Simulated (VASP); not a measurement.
# EuTe2 (R-3m) in VASP: a series of runs

Runs on EuTe2. Level: PBE+U. Tasks: single point.

Program: VASP 6.6.1. These are calculated values, not measurements. Logs are shortened: lines on timing, memory, paths and dates and some standing lists are left out, and cuts for length are marked.

## (1) The cell of the first run

The typed cell holds 3 atoms: a = 5.316 Å, b = 5.316 Å, c = 5.316 Å, α = 60.05°, β = 60.05°, γ = 60.05°.

## (2) Single point, PBE+U, collinear spin, ferromagnetic start (35.45 Å³/atom)

INCAR reads:

```
ALGO = Normal
EDIFF = 1E-6
ENCUT = 520
GGA = PE
ISIF = 2
ISMEAR = 0
ISPIN = 2
LASPH = T
LCHARG = T
LDAU = T
LDAUJ = 0 0
LDAUL = 3 -1
LDAUPRINT = 1
LDAUTYPE = 2
LDAUU = 6 0
LELF = T
LMAXMIX = 6
LORBIT = 11
LREAL = F
LVHAR = T
LWAVE = F
MAGMOM = 7.6 0.09 0.09
NBANDS = 26
NELM = 150
PREC = Accurate
SIGMA = 0.05
```

KPOINTS reads:

```
k-points
0
Gamma
  8 8 8
```

POSCAR reads:

```
EuTe2
1.0
    2.6599471595      1.5357212086      4.3389591483
   -2.6599471595      1.5357212086      4.3389591483
    0.0000000000     -3.0714424172      4.3389591483
Eu Te
1 2
Direct
    0.0000000000      0.0000000000      0.0000000000
    0.2500744078      0.2500744078      0.2500744078
    0.7499255922      0.7499255922      0.7499255922
```

Potentials or basis: VASP PAW PBE potentials, release 64 (Eu, Te).

Launch:

```console
> cat potpaw_PBE.64/Eu/POTCAR potpaw_PBE.64/Te/POTCAR > POTCAR
> mpirun -np 1 vasp_std > vasp.out
```

OUTCAR:

```text
EDIFF = 1E-6
   ENCUT = 520
   GGA = PE
   ISIF = 2
   ISMEAR = 0
   ISPIN = 2
   LASPH = T
   LORBIT = 11
   LREAL = F
   NELM = 150
   PREC = Accurate

 ion  position               nearest neighbor table
   1  0.000  0.000  0.000-   2 3.26   3 3.26   3 3.26   3 3.26   2 3.26   2 3.26   3 3.26   2 3.26

   2  0.250  0.250  0.250-   1 3.26   1 3.26   1 3.26   1 3.26
   3  0.750  0.750  0.750-   1 3.26   1 3.26   1 3.26   1 3.26

  LATTYP: Found a trigonal (rhomboedric) cell.
 ALAT       =     5.3160441131
 COS(alpha) =     0.4992754763

  Lattice vectors:

 A1 = (   2.6599471595,   1.5357212086,   4.3389591483)
 A2 = (  -2.6599471595,   1.5357212086,   4.3389591483)
 A3 = (   0.0000000000,  -3.0714424172,   4.3389591483)

Analysis of symmetry for initial positions (statically):
=====================================================================
 Subroutine PRICEL returns:
 Original cell was already a primitive cell.

 Routine SETGRP: Setting up the symmetry group for a
 trigonal (rhombohedral) supercell.

 Subroutine GETGRP returns: Found 12 space group operations
 (whereof 12 operations were pure point group operations)
 out of a pool of 12 trial point group operations.

The static configuration has the point symmetry D_3d.

Analysis of symmetry for dynamics (positions and initial velocities):
=====================================================================
 Subroutine PRICEL returns:
 Original cell was already a primitive cell.

 Routine SETGRP: Setting up the symmetry group for a
 trigonal (rhombohedral) supercell.

 Subroutine GETGRP returns: Found 12 space group operations
 (whereof 12 operations were pure point group operations)
 out of a pool of 12 trial point group operations.

The dynamic configuration has the point symmetry D_3d.

Analysis of structural, dynamic, and magnetic symmetry:
=====================================================================
 Subroutine PRICEL returns:
 Original cell was already a primitive cell.

 Routine SETGRP: Setting up the symmetry group for a
 trigonal (rhombohedral) supercell.

 Subroutine GETGRP returns: Found 12 space group operations
 (whereof 12 operations were pure point group operations)
 out of a pool of 12 trial point group operations.

The overall configuration has the point symmetry D_3d.

 Subroutine INISYM returns: Found 12 space group operations
 (whereof 12 operations are pure point group operations),
 and found     1 'primitive' translations

----------------------------------------------------------------------------------------

                                     Primitive cell

  volume of cell :     106.3463

  direct lattice vectors                    reciprocal lattice vectors
     2.659947160  1.535721209  4.338959148     0.187973659  0.108526643  0.076823340
    -2.659947160  1.535721209  4.338959148    -0.187973659  0.108526643  0.076823340
     0.000000000 -3.071442417  4.338959148     0.000000000 -0.217053285  0.076823340

  length of vectors
     5.316044113  5.316044113  5.316044113     0.230247593  0.230247593  0.230247593

  position of ions in fractional coordinates (direct lattice)
     0.000000000  0.000000000  0.000000000
     0.250074408  0.250074408  0.250074408
     0.749925592  0.749925592  0.749925592

  ion indices of the primitive-cell ions
   primitive index   ion index
                 1           1
                 2           2
[... 73 lines left out ...]
   EDIFF  = 0.1E-05   stopping-criterion for ELM
   LREAL  =      F    real-space projection
   EDIFFG = 0.1E-04   stopping-criterion for IOM
   NSW    =      0    number of steps for IOM
   IBRION =     -1    ionic relax: 0-MD 1-quasi-New 2-CG
   NFREE  =      0    steps in history (QN), initial steepest desc. (CG)
   ISIF   =      2    stress and relaxation
   ISYM   =      2    0-nonsym 1-usesym 2-fastsym
   POTIM  = 0.5000    time-step for ionic-motion
   TEBEG  =    0.0;   TEEND  =   0.0 temperature during run
   PSTRESS=    0.0 pullay stress
   NELECT =      29.0000    total number of electrons
   NUPDOWN=      -1.0000    fix difference up-down
   EMIN   =  10.00;   EMAX   =-10.00  energy-range for DOS
   EFERMI =   0.00;   METHOD = LEGACY
   ISMEAR =     0;   SIGMA  =   0.05  broadening in eV -4-tet -1-fermi 0-gaus
   EFERMI_NEDOS =   21; number of points for ismear=-14 and -15
   IALGO  =     38    algorithm
   IMIX   =      4    mixing-type and parameters
     AMIX     =   0.40;   BMIX     =  1.00
     AMIX_MAG =   1.60;   BMIX_MAG =  1.00
  volume/ion in A,a.u.               =      35.45       239.22
  Fermi-wavevector in a.u.,A,eV,Ry     =   1.061614  2.006160 15.334105  1.127025
  Thomas-Fermi vector in A             =   2.197037
   LORBIT       =     11    0 simple, 1 ext, 2 COOP (PROOUT), +10 PAW based schemes
 LDA+U is selected, type is set to LDAUTYPE =  2
   angular momentum for each species LDAUL =     3   -1
   U (eV)           for each species LDAUU =   6.0  0.0
   J (eV)           for each species LDAUJ =   0.0  0.0
   GGA     = PE    functional components
   LHFCALC =     F    Hartree Fock is set to
   AEXX    =    0.0000 exact exchange contribution
   IVDW    =     0    specifies the selected vdW correction
   LEPSILON=     F    determine dielectric tensor
   LRPA    =     F    only Hartree local field effects (RPA)
 spin polarized calculation
 Gauss-broadening in eV      SIGMA  =   0.05
  energy-cutoff  :      520.00
  volume of cell :      106.35
 maximum number of plane-waves:      2884
   NGX = 19   NGY = 19   NGZ = 19

atom =   1  type =  1  l = 3

 onsite density matrix

spin component  1

  0.9316  0.0000  0.0000  0.0452 -0.0000  0.0000  0.0000
  0.0000  0.9735 -0.0000  0.0000  0.0032  0.0000  0.0000
  0.0000 -0.0000  0.9791  0.0000 -0.0000  0.0032  0.0000
  0.0452  0.0000  0.0000  0.9214 -0.0000  0.0000  0.0000
 -0.0000  0.0032 -0.0000 -0.0000  0.9791  0.0000  0.0000
  0.0000  0.0000  0.0032  0.0000  0.0000  0.9735 -0.0000
  0.0000  0.0000  0.0000  0.0000  0.0000 -0.0000  0.9805

spin component  2

  0.0019 -0.0000  0.0000 -0.0010 -0.0000 -0.0000  0.0000
 -0.0000  0.0010  0.0000  0.0000 -0.0000 -0.0000 -0.0000
  0.0000  0.0000  0.0009 -0.0000 -0.0000 -0.0000  0.0000
 -0.0010  0.0000 -0.0000  0.0022  0.0000  0.0000 -0.0000
 -0.0000 -0.0000 -0.0000  0.0000  0.0009 -0.0000  0.0000
 -0.0000 -0.0000 -0.0000  0.0000 -0.0000  0.0010  0.0000
  0.0000 -0.0000  0.0000 -0.0000  0.0000  0.0000  0.0009

 occupancies and eigenvectors

  o =  0.0009  v =  0.0000  0.0000  0.0000  0.0000  0.0000  0.0000  0.0000  0.0000 -0.0000 -0.0000 -0.0000 -0.0000 -0.0000  1.0000      0.0000  0.0000  0.0000  0.0000  0.0000  0.0000  0.0000  0.0000  0.0000  0.0000  0.0000  0.0000  0.0000  0.0000
  o =  0.0009  v =  0.0000  0.0000  0.0000  0.0000  0.0000  0.0000  0.0000  0.0000  0.4317  0.0000 -0.0000  0.9020  0.0000  0.0000      0.0000  0.0000  0.0000  0.0000  0.0000  0.0000  0.0000  0.0000  0.0000  0.0000  0.0000  0.0000  0.0000  0.0000
  o =  0.0009  v =  0.0000  0.0000  0.0000  0.0000  0.0000  0.0000  0.0000 -0.0000 -0.0000  0.9020 -0.0000 -0.0000  0.4317  0.0000      0.0000  0.0000  0.0000  0.0000  0.0000  0.0000  0.0000  0.0000  0.0000  0.0000  0.0000  0.0000  0.0000  0.0000
  o =  0.0010  v =  0.0000  0.0000  0.0000  0.0000  0.0000  0.0000  0.0000 -0.0000  0.9020 -0.0000 -0.0000 -0.4317  0.0000 -0.0000      0.0000  0.0000  0.0000  0.0000  0.0000  0.0000  0.0000  0.0000  0.0000  0.0000  0.0000  0.0000  0.0000  0.0000
  o =  0.0010  v =  0.0000  0.0000  0.0000  0.0000  0.0000  0.0000  0.0000 -0.0000 -0.0000 -0.4317 -0.0000  0.0000  0.9020  0.0000      0.0000  0.0000  0.0000  0.0000  0.0000  0.0000  0.0000  0.0000  0.0000  0.0000  0.0000  0.0000  0.0000  0.0000
  o =  0.0010  v =  0.0000  0.0000  0.0000  0.0000  0.0000  0.0000  0.0000  0.7453  0.0000 -0.0000  0.6668 -0.0000  0.0000  0.0000      0.0000  0.0000  0.0000  0.0000  0.0000  0.0000  0.0000  0.0000  0.0000  0.0000  0.0000  0.0000  0.0000  0.0000
  o =  0.0031  v =  0.0000  0.0000  0.0000  0.0000  0.0000  0.0000  0.0000 -0.6668  0.0000 -0.0000  0.7453  0.0000  0.0000  0.0000      0.0000  0.0000  0.0000  0.0000  0.0000  0.0000  0.0000  0.0000  0.0000  0.0000  0.0000  0.0000  0.0000  0.0000
  o =  0.8810  v =  0.6662  0.0000 -0.0000 -0.7458 -0.0000  0.0000 -0.0000  0.0000  0.0000  0.0000  0.0000  0.0000  0.0000  0.0000      0.0000  0.0000  0.0000  0.0000  0.0000  0.0000  0.0000  0.0000  0.0000  0.0000  0.0000  0.0000  0.0000  0.0000
  o =  0.9720  v =  0.7458 -0.0000  0.0000  0.6662  0.0000 -0.0000 -0.0000  0.0000  0.0000  0.0000  0.0000  0.0000  0.0000  0.0000      0.0000  0.0000  0.0000  0.0000  0.0000  0.0000  0.0000  0.0000  0.0000  0.0000  0.0000  0.0000  0.0000  0.0000
  o =  0.9720  v = -0.0000 -0.9117  0.0000 -0.0000  0.4109 -0.0000 -0.0000  0.0000  0.0000  0.0000  0.0000  0.0000  0.0000  0.0000      0.0000  0.0000  0.0000  0.0000  0.0000  0.0000  0.0000  0.0000  0.0000  0.0000  0.0000  0.0000  0.0000  0.0000
  o =  0.9720  v = -0.0000  0.0000  0.4109 -0.0000 -0.0000 -0.9117  0.0000  0.0000  0.0000  0.0000  0.0000  0.0000  0.0000  0.0000      0.0000  0.0000  0.0000  0.0000  0.0000  0.0000  0.0000  0.0000  0.0000  0.0000  0.0000  0.0000  0.0000  0.0000
  o =  0.9805  v =  0.0000  0.0000 -0.0000 -0.0000  0.0000 -0.0000 -1.0000  0.0000  0.0000  0.0000  0.0000  0.0000  0.0000  0.0000      0.0000  0.0000  0.0000  0.0000  0.0000  0.0000  0.0000  0.0000  0.0000  0.0000  0.0000  0.0000  0.0000  0.0000
  o =  0.9805  v =  0.0000 -0.4109  0.0000 -0.0000 -0.9117  0.0000 -0.0000  0.0000  0.0000  0.0000  0.0000  0.0000  0.0000  0.0000      0.0000  0.0000  0.0000  0.0000  0.0000  0.0000  0.0000  0.0000  0.0000  0.0000  0.0000  0.0000  0.0000  0.0000
  o =  0.9805  v = -0.0000 -0.0000 -0.9117 -0.0000 -0.0000 -0.4109  0.0000  0.0000  0.0000  0.0000  0.0000  0.0000  0.0000  0.0000      0.0000  0.0000  0.0000  0.0000  0.0000  0.0000  0.0000  0.0000  0.0000  0.0000  0.0000  0.0000  0.0000  0.0000

 number of electron      29.0000006 magnetization       7.2824955

 Free energy of the ion-electron system (eV)
  ---------------------------------------------------
  ext. energy  EPLUGINS =         0.00000000
  ---------------------------------------------------
  free energy    TOTEN  =       -19.37299804 eV

  energy without entropy =      -19.36862599  energy(sigma->0) =      -19.37081201

 E-fermi :   3.7794     XC(G=0):  -8.9247

 val. band max:        3.7759957984   @ k =   0.2500   0.1250   0.0000
 cond. band min:       3.7975007036   @ k =   0.1250   0.0000   0.0000
 fundamental gap:      0.0215049052
 Fermi energy:         3.7794303547

 spin component 1

 k-point     1 :       0.0000    0.0000    0.0000
  band No.  band energies     occupation
      1     -36.2005      1.00000
      2     -15.1228      1.00000
      3     -15.1228      1.00000
      4     -15.1227      1.00000
      5      -7.5971      1.00000
      6      -5.5475      1.00000
[... 1385 lines left out ...]
     25      13.0367      0.00000
     26      13.1158      0.00000

 [... further k-points ...]

------------------------ aborting loop because EDIFF is reached ----------------------------------------

  FORCE on cell =-STRESS in cart. coord.  units (eV):
  Direction    XX          YY          ZZ          XY          YZ          ZX
  --------------------------------------------------------------------------------------
  -------------------------------------------------------------------------------------
  Total        1.2746890      1.2746890      1.2862139      0.0000000      0.0000000      0.0000000
  in kB       19.2040410     19.2040410     19.3776713      0.0000000      0.0000000      0.0000000
  external PRESSURE =      19.2619178 kB  Pullay stress =       0.0000000 kB

 VOLUME and BASIS-vectors are now :
 -----------------------------------------------------------------------------
  energy-cutoff  :      520.00
  volume of cell :      106.35
      direct lattice vectors                 reciprocal lattice vectors
     2.659947160  1.535721209  4.338959148     0.187973659  0.108526643  0.076823340
    -2.659947160  1.535721209  4.338959148    -0.187973659  0.108526643  0.076823340
     0.000000000 -3.071442417  4.338959148     0.000000000 -0.217053285  0.076823340

 POSITION                                       TOTAL-FORCE (eV/Angst)
 -----------------------------------------------------------------------------------
      0.00000      0.00000      0.00000         0.000000     -0.000000      0.000000
      0.00000      0.00000      3.25519        -0.000000      0.000000      0.001015
      0.00000      0.00000      9.76169        -0.000000      0.000000     -0.001015
 -----------------------------------------------------------------------------------
    total drift:                               -0.000000     -0.000000      0.000000

  FREE ENERGIE OF THE ION-ELECTRON SYSTEM (eV)
  ---------------------------------------------------
  free  energy   TOTEN  =       -19.3729980372 eV

  energy  without entropy=      -19.3686259891  energy(sigma->0) =      -19.37081201

 total charge

# of ion       s       p       d       f       tot
--------------------------------------------------
    1        2.036   5.768   0.309   6.740  14.854
    2        1.388   1.966   0.017   0.000   3.371
    3        1.388   1.966   0.017   0.000   3.371
--------------------------------------------------
tot          4.812   9.701   0.343   6.740  21.596

 magnetization (x)

# of ion       s       p       d       f       tot
--------------------------------------------------
    1       -0.012  -0.112   0.077   6.724   6.676
    2       -0.001   0.075   0.002   0.000   0.076
    3       -0.001   0.075   0.002   0.000   0.076
--------------------------------------------------
tot         -0.014   0.037   0.081   6.724   6.828
```

It took 5.9 min on 1 thread of Intel Xeon 6975P-C (Granite Rapids), shared host; peak memory 0.5 GiB.

What came out:

- Free energy: -19.3730 eV
- Pressure: 1.9 GPa
- Net moment: 7.28 μB per cell
- Site moments: Eu +6.68; Te +0.08 μB
- Valence electrons inside the program's atomic spheres: Eu 14.85; Te 3.37

Eigenvalues of the final occupation matrices:
```
    site  spin  trace                         eigenvalues
site 1 f     1   6.74  0.88 0.97 0.97 0.97 0.98 0.98 0.98
site 1 f     2   0.01  0.00 0.00 0.00 0.00 0.00 0.00 0.00
```

Caveat: spin-orbit coupling is left out, which moves the levels of the heavy elements; a cell with one magnetic atom can't hold antiferromagnetic order, which such compounds often take.

(Part 1 of 2 ends here.)
